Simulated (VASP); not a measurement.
# Ga2O3 (C2/m) in VASP: relaxation of the atoms with PBE

Aim: the relaxation of the atoms of Ga2O3 with PBE.

Program: VASP 6.6.1. These are calculated values, not measurements. Logs are shortened: lines on timing, memory, paths and dates and some standing lists are left out, and cuts for length are marked.

### 1 The cell of the first run

Symmetry: C2/m, No. 12, monoclinic system. Conventional cell: a = 12.214 Å, b = 3.037 Å, c = 5.798 Å, α = 90.00°, β = 103.83°, γ = 90.00°. Within 2.4 Å of Ga (site symmetry m) lie 4 O at 1.83 to 1.86 Å. Within 2.6 Å of Ga (site symmetry m) lie 6 O at 1.94 to 2.07 Å. Within 2.4 Å of O (site symmetry m) lie 3 Ga at 1.83 to 1.94 Å. O (site symmetry m) has 4 Ga at 1.86 to 2.07 Å within 2.5 Å. O (site symmetry m) has 3 Ga at 1.83 to 1.94 Å within 2.4 Å.

### 2 Relaxation of the atoms, PBE

File INCAR:

```
SYSTEM = Ga2O3
ALGO = Normal
EDIFF = 1E-6
EDIFFG = -0.002
ENCUT = 520
GGA = PE
IBRION = 2
ISIF = 2
ISMEAR = 0
KPAR = 4
LASPH = .TRUE.
LCHARG = .FALSE.
LREAL = .FALSE.
LWAVE = .FALSE.
NELM = 100
NSW = 80
PREC = Accurate
SIGMA = 0.01
```

File KPOINTS:

```
k-points
0
G
  8 8 4
  0 0 0
```

File POSCAR:

```
Ga2O3
1.0
    6.1070000000     -1.5185500000      0.0000000000
    6.1070000000      1.5185500000      0.0000000000
   -1.3859889000      0.0000000000      5.6300087400
Ga O
4 6
Direct
    0.0905000000      0.0905000000      0.7946000000
    0.9095000000      0.9095000000      0.2054000000
    0.6586600000      0.6586600000      0.3140200000
    0.3413400000      0.3413400000      0.6859800000
    0.1645000000      0.1645000000      0.1098000000
    0.8355000000      0.8355000000      0.8902000000
    0.1733000000      0.1733000000      0.5632000000
    0.8267000000      0.8267000000      0.4368000000
    0.4959000000      0.4959000000      0.2566000000
    0.5041000000      0.5041000000      0.7434000000
```

Potentials or basis: VASP PAW PBE potentials, release 64 (Ga_d, O).

Started as:

```console
> cat potpaw_PBE.64/Ga_d/POTCAR potpaw_PBE.64/O/POTCAR > POTCAR
> mpirun -np 4 vasp_std > vasp.out
```

OUTCAR:

```text
SYSTEM = Ga2O3
   EDIFF = 1E-6
   EDIFFG = -0.002
   ENCUT = 520
   GGA = PE
   IBRION = 2
   ISIF = 2
   ISMEAR = 0
   LASPH = .TRUE.
   LREAL = .FALSE.
   NELM = 100
   NSW = 80
   PREC = Accurate

 ion  position               nearest neighbor table
   1  0.090  0.090  0.795-  10 1.83  10 1.83   5 1.83   7 1.86
   2  0.910  0.910  0.205-   9 1.83   9 1.83   6 1.83   8 1.86
   3  0.659  0.659  0.314-   9 1.94   5 1.94   5 1.94   8 2.01   7 2.07   7 2.07
   4  0.341  0.341  0.686-  10 1.94   6 1.94   6 1.94   7 2.01   8 2.07   8 2.07
   5  0.164  0.164  0.110-   1 1.83   3 1.94   3 1.94
   6  0.836  0.836  0.890-   2 1.83   4 1.94   4 1.94
   7  0.173  0.173  0.563-   1 1.86   4 2.01   3 2.07   3 2.07
   8  0.827  0.827  0.437-   2 1.86   3 2.01   4 2.07   4 2.07
   9  0.496  0.496  0.257-   2 1.83   2 1.83   3 1.94
  10  0.504  0.504  0.743-   1 1.83   1 1.83   4 1.94

  LATTYP: Found a base centered monoclinic cell.
 ALAT       =    12.2140000000
 B/A-ratio  =     0.2486572785
 C/A-ratio  =     0.4747093502
 COS(beta)  =    -0.2390419102

  Lattice vectors:

 A1 = (   6.1070000000,  -1.5185500000,   0.0000000000)
 A2 = (   6.1070000000,   1.5185500000,   0.0000000000)
 A3 = (  -1.3859889000,   0.0000000000,   5.6300087400)

Analysis of symmetry for initial positions (statically):
=====================================================================
 Subroutine PRICEL returns:
 Original cell was already a primitive cell.

 Routine SETGRP: Setting up the symmetry group for a
 base centered monoclinic supercell.

 Subroutine GETGRP returns: Found  4 space group operations
 (whereof  4 operations were pure point group operations)
 out of a pool of  4 trial point group operations.

The static configuration has the point symmetry C_2h.

Analysis of symmetry for dynamics (positions and initial velocities):
=====================================================================
 Subroutine PRICEL returns:
 Original cell was already a primitive cell.

 Routine SETGRP: Setting up the symmetry group for a
 base centered monoclinic supercell.

 Subroutine GETGRP returns: Found  4 space group operations
 (whereof  4 operations were pure point group operations)
 out of a pool of  4 trial point group operations.

The dynamic configuration has the point symmetry C_2h.

 Subroutine INISYM returns: Found  4 space group operations
 (whereof  4 operations are pure point group operations),
 and found     1 'primitive' translations

----------------------------------------------------------------------------------------

                                     Primitive cell

  volume of cell :     104.4230

  direct lattice vectors                    reciprocal lattice vectors
     6.107000000 -1.518550000  0.000000000     0.081873260 -0.329261467  0.020155462
     6.107000000  1.518550000  0.000000000     0.081873260  0.329261467  0.020155462
    -1.385988900  0.000000000  5.630008740     0.000000000  0.000000000  0.177619618

  length of vectors
     6.292967750  6.292967750  5.798100003     0.339886138  0.339886138  0.177619618

  position of ions in fractional coordinates (direct lattice)
     0.090500000  0.090500000  0.794600000
     0.909500000  0.909500000  0.205400000
     0.658660000  0.658660000  0.314020000
     0.341340000  0.341340000  0.685980000
     0.164500000  0.164500000  0.109800000
     0.835500000  0.835500000  0.890200000
     0.173300000  0.173300000  0.563200000
     0.826700000  0.826700000  0.436800000
     0.495900000  0.495900000  0.256600000
     0.504100000  0.504100000  0.743400000

  ion indices of the primitive-cell ions
   primitive index   ion index
                 1           1
                 2           2
                 3           3
                 4           4
                 5           5
                 6           6
                 7           7
                 8           8
                 9           9
                10          10

----------------------------------------------------------------------------------------

 KPOINTS: k-points

Automatic generation of k-mesh.
 Grid dimensions read from file:
 generate k-points for:    8    8    4

 Generating k-lattice:

  Cartesian coordinates                     Fractional coordinates (reciprocal lattice)
     0.010234158 -0.041157683  0.002519433     0.125000000  0.000000000  0.000000000
     0.010234158  0.041157683  0.002519433     0.000000000  0.125000000  0.000000000
     0.000000000  0.000000000  0.044404904     0.000000000  0.000000000  0.250000000

  Length of vectors
     0.042485767  0.042485767  0.044404904

  Shift w.r.t. Gamma in fractional coordinates (k-lattice)
     0.000000000  0.000000000  0.000000000

 Subroutine IBZKPT returns following result:
 ===========================================

 Found     78 irreducible k-points:

 Following reciprocal coordinates:
            Coordinates               Weight
  0.000000  0.000000  0.000000      1.000000
  0.125000  0.000000  0.000000      4.000000
  0.250000  0.000000  0.000000      4.000000
  0.375000  0.000000  0.000000      4.000000
  0.500000  0.000000  0.000000      2.000000
  0.125000  0.125000  0.000000      2.000000
[... 16 lines left out ...]
  0.125000  0.000000  0.250000      4.000000
  0.250000  0.000000  0.250000      4.000000
 [... further k-points ...]
   k-points           NKPTS =     78   k-points in BZ     NKDIM =     78   number of bands    NBANDS=     52
   number of dos      NEDOS =    301   number of ions     NIONS =     10
   total plane-waves  NPLWV = 110592
   dimension x,y,z NGX =    48 NGY =   48 NGZ =   48
   dimension x,y,z NGXF=    96 NGYF=   96 NGZF=   96
   ions per type =               4   6
   NGX,Y,Z   is equivalent  to a cutoff of  12.68, 12.68, 13.76 a.u.
   NGXF,Y,Z  is equivalent  to a cutoff of  25.36, 25.36, 27.53 a.u.
 SYSTEM =  Ga2O3
   PREC   = accura    normal or accurate (medium, high low for compatibility)
   ISTART =      0    job   : 0-new  1-cont  2-samecut
   ICHARG =      2    charge: 1-file 2-atom 10-const
   ISPIN  =      1    spin polarized calculation?
   LNONCOLLINEAR =      F non collinear calculations
   LSORBIT =      F    spin-orbit coupling
   LASPH  =      T    aspherical Exc in radial PAW
   ENCUT  =  520.0 eV  38.22 Ry    6.18 a.u.  11.70 11.70 10.78*2*pi/ulx,y,z
   NELM   =    100;   NELMIN=  2; NELMDL= -5     # of ELM steps
   EDIFF  = 0.1E-05   stopping-criterion for ELM
   LREAL  =      F    real-space projection
   EDIFFG = -.2E-02   stopping-criterion for IOM
   NSW    =     80    number of steps for IOM
   IBRION =      2    ionic relax: 0-MD 1-quasi-New 2-CG
   NFREE  =      1    steps in history (QN), initial steepest desc. (CG)
   ISIF   =      2    stress and relaxation
   ISYM   =      2    0-nonsym 1-usesym 2-fastsym
   POTIM  = 0.5000    time-step for ionic-motion
   TEBEG  =    0.0;   TEEND  =   0.0 temperature during run
   PSTRESS=    0.0 pullay stress
   NELECT =      88.0000    total number of electrons
   NUPDOWN=      -1.0000    fix difference up-down
   EMIN   =  10.00;   EMAX   =-10.00  energy-range for DOS
   EFERMI =   0.00;   METHOD = LEGACY
   ISMEAR =     0;   SIGMA  =   0.01  broadening in eV -4-tet -1-fermi 0-gaus
   EFERMI_NEDOS =   21; number of points for ismear=-14 and -15
   IALGO  =     38    algorithm
   IMIX   =      4    mixing-type and parameters
     AMIX     =   0.40;   BMIX     =  1.00
     AMIX_MAG =   1.60;   BMIX_MAG =  1.00
  volume/ion in A,a.u.               =      10.44        70.47
  Fermi-wavevector in a.u.,A,eV,Ry     =   1.546335  2.922150 32.533613  2.391153
  Thomas-Fermi vector in A             =   2.651586
   LORBIT       =      0    0 simple, 1 ext, 2 COOP (PROOUT), +10 PAW based schemes
   GGA     = PE    functional components
   LHFCALC =     F    Hartree Fock is set to
   AEXX    =    0.0000 exact exchange contribution
   IVDW    =     0    specifies the selected vdW correction
   LEPSILON=     F    determine dielectric tensor
   LRPA    =     F    only Hartree local field effects (RPA)
 conjugate gradient relaxation of ions
 non-spin polarized calculation
 Gauss-broadening in eV      SIGMA  =   0.01
  energy-cutoff  :      520.00
  volume of cell :      104.42
 maximum number of plane-waves:      2846
   NGX = 23   NGY = 23   NGZ = 21

--------------------------------------- Ionic step        1  -------------------------------------------

 number of electron      88.0000020 magnetization

 Free energy of the ion-electron system (eV)
  ---------------------------------------------------
  ext. energy  EPLUGINS =         0.00000000
  ---------------------------------------------------
  free energy    TOTEN  =       -59.50423131 eV

  energy without entropy =      -59.50423131  energy(sigma->0) =      -59.50423131

------------------------ aborting loop because EDIFF is reached ----------------------------------------

  FORCE on cell =-STRESS in cart. coord.  units (eV):
  Direction    XX          YY          ZZ          XY          YZ          ZX
  --------------------------------------------------------------------------------------
  -------------------------------------------------------------------------------------
  Total        6.4857031      7.1545789      6.3091322      0.0000000      0.0000000      0.1110350
  in kB       99.5111095    109.7737698     96.8019555      0.0000000      0.0000000      1.7036265
  external PRESSURE =     102.0289449 kB  Pullay stress =       0.0000000 kB
[... 113 lines left out ...]
  FREE ENERGIE OF THE ION-ELECTRON SYSTEM (eV)
  ---------------------------------------------------
  free  energy   TOTEN  =       -59.5111524300 eV

  energy  without entropy=      -59.5111524300  energy(sigma->0) =      -59.51115243

[... ionic steps 4 to 18 ...]

--------------------------------------- Ionic step       19  -------------------------------------------

 number of electron      88.0000013 magnetization

------------------------ aborting loop because EDIFF is reached ----------------------------------------
[... 83 lines left out ...]
--------------------------------------- Ionic step       21  -------------------------------------------

 number of electron      88.0000013 magnetization

 Free energy of the ion-electron system (eV)
  ---------------------------------------------------
  ext. energy  EPLUGINS =         0.00000000
  ---------------------------------------------------
  free energy    TOTEN  =       -59.52189584 eV

  energy without entropy =      -59.52189584  energy(sigma->0) =      -59.52189584

 E-fermi :   3.9861     XC(G=0): -11.6562

 val. band max:        3.9114987479   @ k =   0.5000   0.3750   0.5000
 cond. band min:       6.2781332151   @ k =   0.0000   0.0000   0.0000
 fundamental gap:      2.3666344672
 Fermi energy:         3.9860762098

 k-point     1 :       0.0000    0.0000    0.0000
  band No.  band energies     occupation
      1     -15.0278      2.00000
      2     -13.8324      2.00000
      3     -13.8194      2.00000
      4     -13.7016      2.00000
      5     -13.2393      2.00000
      6     -13.2331      2.00000
[... 1309 lines left out ...]
     51      13.5604      0.00000
     52      13.9333      0.00000

 [... further k-points ...]

------------------------ aborting loop because EDIFF is reached ----------------------------------------

  FORCE on cell =-STRESS in cart. coord.  units (eV):
  Direction    XX          YY          ZZ          XY          YZ          ZX
  --------------------------------------------------------------------------------------
  -------------------------------------------------------------------------------------
  Total        5.5411556      6.0338841      5.9105504      0.0000000      0.0000000      0.1090674
  in kB       85.0187754     92.5787832     90.6864546      0.0000000      0.0000000      1.6734378
  external PRESSURE =      89.4280044 kB  Pullay stress =       0.0000000 kB
[... 25 lines left out ...]
  FREE ENERGIE OF THE ION-ELECTRON SYSTEM (eV)
  ---------------------------------------------------
  free  energy   TOTEN  =       -59.5218958374 eV

  energy  without entropy=      -59.5218958374  energy(sigma->0) =      -59.52189584

 reached required accuracy - stopping structural energy minimisation
```

It took 13 min on 4 MPI ranks of AMD EPYC 9R45 (Zen 5), shared host; peak memory 0.52 GiB.

Results:

| Property | Result |
| --- | --- |
| Free energy | -59.5219 eV |
| Energy gained by relaxing | 1.8 meV/atom |
| Ionic steps | 21 |
| Pressure after relaxing | 8.9 GPa |
| Band gap on the k mesh | 2.37 eV (least direct gap 2.39 eV) |

Stress tensor (GPa, compression positive):
```
8.50 0.00 0.17
0.00 9.26 0.00
0.17 0.00 9.07
```

The path:
| step | energy change (eV) | largest force (eV/Å) | pressure (GPa) |
| --- | --- | --- | --- |
| 1 | 0.0000 | 0.2446 | 10.20 |
| 2 | -0.0066 | 0.2086 | 9.83 |
| 3 | -0.0069 | 0.2178 | 9.76 |
| 4 | -0.0119 | 0.0981 | 9.44 |
| 5 | -0.0127 | 0.1272 | 9.29 |
| 6 | -0.0156 | 0.0878 | 9.13 |
| 7 | -0.0156 | 0.0959 | 9.08 |
| 8 | -0.0168 | 0.0703 | 9.01 |
| 9 | -0.0170 | 0.0632 | 8.96 |
| 10 | -0.0176 | 0.0243 | 8.93 |
| 11 | -0.0176 | 0.0181 | 8.92 |
| 12 | -0.0176 | 0.0161 | 8.94 |
| 13 | -0.0177 | 0.0065 | 8.94 |
| 14 | -0.0177 | 0.0029 | 8.94 |
| 15 | -0.0177 | 0.0058 | 8.94 |
| 16 | -0.0177 | 0.0035 | 8.94 |
| 17 | -0.0177 | 0.0023 | 8.94 |
| 18 | -0.0177 | 0.0021 | 8.95 |
| 19 | -0.0177 | 0.0023 | 8.94 |
| 20 | -0.0177 | 0.0026 | 8.94 |
| 21 | -0.0177 | 0.0019 | 8.94 |

Final structure:
```
Ga O
1.0
     6.10700   -1.51855    0.00000
     6.10700    1.51855    0.00000
    -1.38599    0.00000    5.63001
Ga O
4 6
Direct
  0.09153 0.09153 0.79570
  0.90847 0.90847 0.20430
  0.65924 0.65924 0.31298
  0.34076 0.34076 0.68702
  0.16942 0.16942 0.10869
  0.83058 0.83058 0.89131
  0.17206 0.17206 0.55988
  0.82794 0.82794 0.44012
  0.49646 0.49646 0.25334
  0.50354 0.50354 0.74666
```

Levels at points of the mesh, in eV from the valence-band top:
| k point | band 42 | band 43 | band 44 | band 45 | band 46 | band 47 |
| --- | --- | --- | --- | --- | --- | --- |
| (0.00, 0.00, 0.00) | -0.50 | -0.28 | -0.03 | 2.37 | 5.65 | 6.72 |
| (0.50, 0.00, 0.00) | -0.72 | -0.47 | -0.13 | 5.64 | 6.49 | 7.20 |
| (0.50, 0.50, 0.00) | -0.67 | -0.39 | -0.17 | 4.57 | 4.80 | 5.80 |
| (0.00, 0.00, 0.50) | -0.65 | -0.48 | -0.30 | 4.75 | 4.85 | 6.75 |
| (0.50, 0.00, 0.50) | -1.05 | -0.74 | -0.67 | 6.89 | 6.91 | 7.80 |
| (0.50, 0.50, 0.50) | -0.57 | -0.55 | -0.02 | 5.16 | 5.27 | 6.25 |

A k mesh can miss the band edges.
